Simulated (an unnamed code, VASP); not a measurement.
Two plane-wave programs on Ge

```
CELL_PARAMETERS angstrom
7.05796 0.00000 0.00000
0.00000 7.05796 0.00000
0.00000 0.00000 3.77400
ATOMIC_POSITIONS crystal
Ge 0.10322 0.32960 0.24165
Ge 0.89678 0.67040 0.74165
Ge 0.67040 0.10322 0.99165
Ge 0.32960 0.89678 0.49165
Ge 0.32960 0.10322 0.00835
Ge 0.67040 0.89678 0.50835
Ge 0.89678 0.32960 0.75835
Ge 0.10322 0.67040 0.25835
```

Alike in both runs: task relaxation of cell and atoms; functional PBE; k mesh 4 × 4 × 4; occupations gaussian, width 0.1 eV; no spin polarisation.

```csv
,VASP,unnamed code
version,VASP 6.6.1,unnamed code
potentials or method,"VASP PAW PBE potentials, release 64 (Ge_d), cutoff 600 eV","scalar-relativistic, plane waves, PAW"
valence electrons in the cell,112,112
```

|  | VASP | unnamed code | unnamed code less VASP |
| --- | --- | --- | --- |
| gap on the k mesh at the Fermi level, each at its own relaxed structure (eV) | none | none | - |
| relaxed volume (Å³/atom) | 27.84 | 27.79 | -0.052 |
| relaxed cell length with the largest relative difference (Å) | 7.440 | 7.433 | -0.0072 |

A gap of «none» marks a metal or a gap that the smearing closes.

The k mesh is coarse, so the values compare programs but aren't converged. Noted on VASP's run: the volume moved by over 15 %.

Cost of the runs:

- unnamed code: 156 s of wall time on 1 thread of an Arm Neoverse V1, started by `dft run input.yaml --threads 1 --pin off --max-ram 2560MiB --backend cpu --events-out ev --progress --plain --runs-dir out`.

Each run was timed once on a shared host, so it is rough. The unnamed code's time covers its whole relaxation, of 5 steps. The unnamed code was a development build. These times show the scale of the cost.
